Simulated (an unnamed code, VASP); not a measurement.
## Mo in VASP and in the unnamed code

```
Mo
1.0
     1.47658    0.85251    6.21854
    -1.47658    0.85251    6.21854
     0.00000   -1.70501    6.21854
Mo
3
Direct
  0.00000 0.00000 0.00000
  0.22417 0.22417 0.22417
  0.77583 0.77583 0.77583
```

Alike in both runs: functional PBEsol; k mesh 6 × 6 × 6; occupations gaussian, width 0.1 eV; no spin polarisation.

The unnamed code relaxed the structure, and its values are those at the end. VASP's run is a single point on that final structure, the one shown.

|  | VASP | unnamed code |
| --- | --- | --- |
| version | VASP 6.6.1 | unnamed code |
| potentials or method | VASP PAW PBE potentials, release 64 (Mo_sv) | scalar-relativistic, plane waves, PAW |
| plane-wave cutoff (eV) | 520 | 420 |
| valence electrons in the cell | 42 | 42 |

The unnamed code gave:

| Quantity | Value |
| --- | --- |
| gap on the k mesh at the Fermi level (eV) | none |
| pressure (GPa) | -0.1 |

Q: Which values does VASP return?

A: gap on the k mesh at the Fermi level (eV): none; pressure (GPa): 0.4.

VASP's potentials were made for PBE, not for PBEsol. A gap of «none» marks a metal or a gap that the smearing closes. The functional is the same, so the differences come from potentials, cutoffs and numerics.

The k mesh is coarse, so the values compare programs but aren't converged.
